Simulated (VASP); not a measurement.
# Zr4S3 in VASP: single point with PBE

Aim: the single point of Zr4S3 with PBE.

Everything below comes from runs of VASP 6.6.1. Logs are shortened: lines on timing, memory, paths and dates and some standing lists are left out, and cuts for length are marked.

## (1) The cell of the first run

The cell holds a slab with vacuum, 7 atoms: a = 3.712 Å, b = 3.712 Å, c = 24.093 Å, α = 90.00°, β = 90.00°, γ = 120.00°.

## (2) Single point, PBE

Contents of INCAR:

```
SYSTEM = Zr4S3
  PREC = Accurate
  ENCUT = 400
  EDIFF = 1E-6
  ISMEAR = -1
  SIGMA = 0.05
  LREAL = .FALSE.
  LASPH = .TRUE.
  NELM = 120
  ALGO = Normal
  ISIF = 2
  LWAVE = .FALSE.
  LCHARG = .TRUE.
  LDIPOL = .TRUE.
  IDIPOL = 3
  DIPOL = 0.5 0.5 0.500
  GGA = PE
  LELF = .TRUE.
  LVHAR = .TRUE.
  LVACPOTAV = .TRUE.
  NBANDS = 42
  GGA_COMPAT = .FALSE.
  NELMDL = -8
```

Contents of KPOINTS:

```
regular mesh
0
G
  8 8 1
  0 0 0
```

Contents of POSCAR:

```
Zr4S3
1.0
    3.7123106012      0.0000000000      0.0000000000
   -1.8561553006      3.2149552874      0.0000000000
    0.0000000000      0.0000000000     24.0932667397
Zr S
4 3
Direct
    0.6666666667      0.3333333333      0.3112902904
    0.3333333333      0.6666666667      0.4370967635
    0.0000000000      0.0000000000      0.5629032365
    0.6666666667      0.3333333333      0.6887097096
    0.0000000000      0.0000000000      0.3741935269
    0.6666666667      0.3333333333      0.5000000000
    0.3333333333      0.6666666667      0.6258064731
```

Potentials or basis: VASP PAW PBE potentials, release 64 (Zr_sv, S).

Launch:

```bash
cat potpaw_PBE.64/Zr_sv/POTCAR potpaw_PBE.64/S/POTCAR > POTCAR
mpirun -np 1 vasp_std > vasp.out
```

OUTCAR:

```text
SYSTEM = Zr4S3
   PREC = Accurate
   ENCUT = 400
   EDIFF = 1E-6
   ISMEAR = -1
   LREAL = .FALSE.
   LASPH = .TRUE.
   NELM = 120
   ISIF = 2
   GGA = PE
   NELMDL = -8

 ion  position               nearest neighbor table
   1  0.667  0.333  0.311-   5 2.62   5 2.62   5 2.62   2 3.71   2 3.71   2 3.71
   2  0.333  0.667  0.437-   6 2.62   6 2.62   6 2.62   5 2.63   5 2.63   5 2.63   3 3.71   3 3.71
                             3 3.71   1 3.71   1 3.71   1 3.71
   3  0.000  0.000  0.563-   6 2.62   6 2.62   6 2.62   7 2.63   7 2.63   7 2.63   2 3.71   2 3.71
                             2 3.71   4 3.71   4 3.71   4 3.71
   4  0.667  0.333  0.689-   7 2.62   7 2.62   7 2.62   3 3.71   3 3.71   3 3.71
   5  0.000  0.000  0.374-   1 2.62   1 2.62   1 2.62   2 2.63   2 2.63   2 2.63
   6  0.667  0.333  0.500-   2 2.62   3 2.62   2 2.62   3 2.62   3 2.62   2 2.62
   7  0.333  0.667  0.626-   4 2.62   4 2.62   4 2.62   3 2.63   3 2.63   3 2.63

  LATTYP: Found a hexagonal cell.
 ALAT       =     3.7123106012
 C/A-ratio  =     6.4900999210

  Lattice vectors:

 A1 = (   3.7123106012,   0.0000000000,   0.0000000000)
 A2 = (  -1.8561553006,   3.2149552874,   0.0000000000)
 A3 = (   0.0000000000,   0.0000000000,  24.0932667397)

Analysis of symmetry for initial positions (statically):
=====================================================================
 Subroutine PRICEL returns:
 Original cell was already a primitive cell.

 Routine SETGRP: Setting up the symmetry group for a
 hexagonal supercell.

 Subroutine GETGRP returns: Found 12 space group operations
 (whereof  6 operations were pure point group operations)
 out of a pool of 24 trial point group operations.

The static configuration has the point symmetry C_3v.
 The point group associated with its full space group is D_3d.

Analysis of symmetry for dynamics (positions and initial velocities):
=====================================================================
 Subroutine PRICEL returns:
 Original cell was already a primitive cell.

 Routine SETGRP: Setting up the symmetry group for a
 hexagonal supercell.

 Subroutine GETGRP returns: Found 12 space group operations
 (whereof  6 operations were pure point group operations)
 out of a pool of 24 trial point group operations.

The dynamic configuration has the point symmetry C_3v.
 The point group associated with its full space group is D_3d.

 Subroutine INISYM returns: Found 12 space group operations
 (whereof  6 operations are pure point group operations),
 and found     1 'primitive' translations

----------------------------------------------------------------------------------------

                                     Primitive cell

  volume of cell :     287.5510

  direct lattice vectors                    reciprocal lattice vectors
     3.712310601  0.000000000  0.000000000     0.269374012  0.155523158  0.000000000
    -1.856155301  3.214955287  0.000000000     0.000000000  0.311046317  0.000000000
     0.000000000  0.000000000 24.093266740     0.000000000  0.000000000  0.041505372

  length of vectors
     3.712310601  3.712310601 24.093266740     0.311046317  0.311046317  0.041505372

  position of ions in fractional coordinates (direct lattice)
     0.666666667  0.333333333  0.311290290
     0.333333333  0.666666667  0.437096764
     0.000000000  0.000000000  0.562903236
     0.666666667  0.333333333  0.688709710
     0.000000000  0.000000000  0.374193527
     0.666666667  0.333333333  0.500000000
     0.333333333  0.666666667  0.625806473

  ion indices of the primitive-cell ions
   primitive index   ion index
                 1           1
                 2           2
                 3           3
                 4           4
                 5           5
                 6           6
                 7           7

----------------------------------------------------------------------------------------

 KPOINTS: regular mesh

Automatic generation of k-mesh.
 Grid dimensions read from file:
 generate k-points for:    8    8    1

 Generating k-lattice:

  Cartesian coordinates                     Fractional coordinates (reciprocal lattice)
     0.033671751  0.019440395  0.000000000     0.125000000  0.000000000  0.000000000
     0.000000000  0.038880790  0.000000000     0.000000000  0.125000000  0.000000000
     0.000000000  0.000000000  0.041505372     0.000000000  0.000000000  1.000000000

  Length of vectors
     0.038880790  0.038880790  0.041505372

  Shift w.r.t. Gamma in fractional coordinates (k-lattice)
     0.000000000  0.000000000  0.000000000

 Subroutine IBZKPT returns following result:
 ===========================================

 Found     10 irreducible k-points:

 Following reciprocal coordinates:
            Coordinates               Weight
  0.000000  0.000000  0.000000      1.000000
  0.125000 -0.000000  0.000000      6.000000
  0.250000 -0.000000  0.000000      6.000000
  0.375000 -0.000000  0.000000      6.000000
  0.500000 -0.000000  0.000000      3.000000
  0.125000  0.125000  0.000000      6.000000
  0.250000  0.125000  0.000000     12.000000
  0.375000  0.125000  0.000000     12.000000
  0.250000  0.250000  0.000000      6.000000
  0.375000  0.250000  0.000000      6.000000
   k-points           NKPTS =     10   k-points in BZ     NKDIM =     10   number of bands    NBANDS=     42
   number of dos      NEDOS =    301   number of ions     NIONS =      7
   total plane-waves  NPLWV =  92160
   dimension x,y,z NGX =    24 NGY =   24 NGZ =  160
   dimension x,y,z NGXF=    48 NGYF=   48 NGZF=  320
   ions per type =               4   3
   NGX,Y,Z   is equivalent  to a cutoff of  10.75, 10.75, 11.04 a.u.
   NGXF,Y,Z  is equivalent  to a cutoff of  21.50, 21.50, 22.08 a.u.
 SYSTEM =  Zr4S3
   PREC   = accura    normal or accurate (medium, high low for compatibility)
   ISTART =      0    job   : 0-new  1-cont  2-samecut
   ICHARG =      2    charge: 1-file 2-atom 10-const
   ISPIN  =      1    spin polarized calculation?
   LNONCOLLINEAR =      F non collinear calculations
   LSORBIT =      F    spin-orbit coupling
   LASPH  =      T    aspherical Exc in radial PAW
   ENCUT  =  400.0 eV  29.40 Ry    5.42 a.u.   6.05  6.05 39.29*2*pi/ulx,y,z
   NELM   =    120;   NELMIN=  2; NELMDL= -8     # of ELM steps
   EDIFF  = 0.1E-05   stopping-criterion for ELM
   LREAL  =      F    real-space projection
   EDIFFG = 0.1E-04   stopping-criterion for IOM
   NSW    =      0    number of steps for IOM
   IBRION =     -1    ionic relax: 0-MD 1-quasi-New 2-CG
   NFREE  =      0    steps in history (QN), initial steepest desc. (CG)
   ISIF   =      2    stress and relaxation
   ISYM   =      2    0-nonsym 1-usesym 2-fastsym
   POTIM  = 0.5000    time-step for ionic-motion
   TEBEG  =    0.0;   TEEND  =   0.0 temperature during run
   PSTRESS=    0.0 pullay stress
   NELECT =      66.0000    total number of electrons
   NUPDOWN=      -1.0000    fix difference up-down
   EMIN   =  10.00;   EMAX   =-10.00  energy-range for DOS
   EFERMI =   0.00;   METHOD = LEGACY
   ISMEAR =    -1;   SIGMA  =   0.05  broadening in eV -4-tet -1-fermi 0-gaus
   EFERMI_NEDOS =   21; number of points for ismear=-14 and -15
   IALGO  =     38    algorithm
   IMIX   =      4    mixing-type and parameters
     AMIX     =   0.40;   BMIX     =  1.00
     AMIX_MAG =   1.60;   BMIX_MAG =  1.00
  volume/ion in A,a.u.               =      41.08       277.21
  Fermi-wavevector in a.u.,A,eV,Ry     =   1.002346  1.894160 13.669750  1.004698
  Thomas-Fermi vector in A             =   2.134828
   LORBIT       =      0    0 simple, 1 ext, 2 COOP (PROOUT), +10 PAW based schemes
   GGA     = PE    functional components
   LHFCALC =     F    Hartree Fock is set to
   AEXX    =    0.0000 exact exchange contribution
   IVDW    =     0    specifies the selected vdW correction
   LEPSILON=     F    determine dielectric tensor
   LRPA    =     F    only Hartree local field effects (RPA)
 non-spin polarized calculation
  energy-cutoff  :      400.00
  volume of cell :      287.55
 maximum number of plane-waves:      5276
   NGX = 13   NGY = 13   NGZ = 79

 number of electron      65.9999996 magnetization

 dipolmoment           0.000000      0.000000     -0.000000 electrons x Angstroem

 Free energy of the ion-electron system (eV)
  ---------------------------------------------------
  ext. energy  EPLUGINS =         0.00000000
  ---------------------------------------------------
  free energy    TOTEN  =       -52.08351466 eV

  energy without entropy =      -51.99979361  energy(sigma->0) =      -52.04165413

 E-fermi :   2.6361     XC(G=0):  -6.1375

 val. band max:        2.6237542997   @ k =   0.2500  -0.0000   0.0000
 cond. band min:       2.6475813026   @ k =   0.2500   0.2500   0.0000
 fundamental gap:      0.0238270029
 Fermi energy:         2.6361204279

 k-point     1 :       0.0000    0.0000    0.0000
  band No.  band energies     occupation
      1     -47.3763      2.00000
      2     -47.3633      2.00000
      3     -47.2491      2.00000
      4     -47.2491      2.00000
      5     -25.6340      2.00000
      6     -25.5090      2.00000
[... 34 lines left out ...]
     41       3.5500      0.00000
     42       3.6594      0.00000

 k-point     2 :       0.1250   -0.0000    0.0000
  band No.  band energies     occupation
      1     -47.3733      2.00000
      2     -47.3612      2.00000
      3     -47.2470      2.00000
      4     -47.2470      2.00000
      5     -25.6176      2.00000
      6     -25.5076      2.00000
[... 34 lines left out ...]
     41       3.6460      0.00000
     42       3.8758      0.00000

 k-point     3 :       0.2500   -0.0000    0.0000
  band No.  band energies     occupation
      1     -47.3660      2.00000
      2     -47.3564      2.00000
      3     -47.2421      2.00000
      4     -47.2420      2.00000
      5     -25.5792      2.00000
      6     -25.5392      2.00000
[... 267 lines left out ...]
      4     -47.2350      2.00000
      5     -25.6032      2.00000
      6     -25.5823      2.00000
[... 34 lines left out ...]
     41       4.5618      0.00000
     42       4.7366      0.00000

 k-point    10 :       0.3750    0.2500    0.0000
  band No.  band energies     occupation
      1     -47.3516      2.00000
      2     -47.3499      2.00000
      3     -47.2335      2.00000
      4     -47.2335      2.00000
      5     -25.6092      2.00000
      6     -25.5730      2.00000
[... 34 lines left out ...]
     41       4.6070      0.00000
     42       4.6961      0.00000

------------------------ aborting loop because EDIFF is reached ----------------------------------------

  FORCE on cell =-STRESS in cart. coord.  units (eV):
  Direction    XX          YY          ZZ          XY          YZ          ZX
  --------------------------------------------------------------------------------------
  -------------------------------------------------------------------------------------
  Total       -6.9500954     -6.9500954     -5.1107083     -0.0000000      0.0000000      0.0000000
  in kB      -38.7245533    -38.7245533    -28.4758530     -0.0000000      0.0000000      0.0000000
  external PRESSURE =     -35.3083199 kB  Pullay stress =       0.0000000 kB

 VOLUME and BASIS-vectors are now :
 -----------------------------------------------------------------------------
  energy-cutoff  :      400.00
  volume of cell :      287.55
      direct lattice vectors                 reciprocal lattice vectors
     3.712310601  0.000000000  0.000000000     0.269374012  0.155523158  0.000000000
    -1.856155301  3.214955287  0.000000000     0.000000000  0.311046317  0.000000000
     0.000000000  0.000000000 24.093266740     0.000000000  0.000000000  0.041505372

 POSITION                                       TOTAL-FORCE (eV/Angst)
 -----------------------------------------------------------------------------------
      1.85616      1.07165      7.50000        -0.000000      0.000000      1.428376
     -0.00000      2.14330     10.53109        -0.000000      0.000000     -0.567798
      0.00000      0.00000     13.56218         0.000000      0.000000      0.567798
      1.85616      1.07165     16.59327         0.000000     -0.000000     -1.428376
      0.00000      0.00000      9.01554         0.000000      0.000000     -1.036327
      1.85616      1.07165     12.04663        -0.000000      0.000000     -0.000000
     -0.00000      2.14330     15.07772        -0.000000      0.000000      1.036327
 -----------------------------------------------------------------------------------
    total drift:                               -0.000000      0.000000      0.000000

  FREE ENERGIE OF THE ION-ELECTRON SYSTEM (eV)
  ---------------------------------------------------
  free  energy   TOTEN  =       -52.0835146576 eV

  energy  without entropy=      -51.9997936120  energy(sigma->0) =      -52.04165413

 vacuum level on the upper side and lower side of the slab         6.814         6.814
```

Run time: 3.8 min. Hardware: 1 thread of Intel Xeon 8481C, shared host; peak memory 0.31 GiB.

Results:

```yaml
Free_energy: -52.0835 eV
Largest_force: 1.428 eV/Å
Band_gap_on_the_k_mesh: zero (bands 33 and 34 overlap by 0.57 eV)
```

Forces on the atoms (eV/Å):
```
Zr   0.000  0.000  1.428
Zr   0.000  0.000 -0.568
Zr   0.000  0.000  0.568
Zr   0.000  0.000 -1.428
S    0.000  0.000 -1.036
S    0.000  0.000  0.000
S    0.000  0.000  1.036
```

The gap in the log of VASP goes by the Fermi energy; the results here count the filled bands.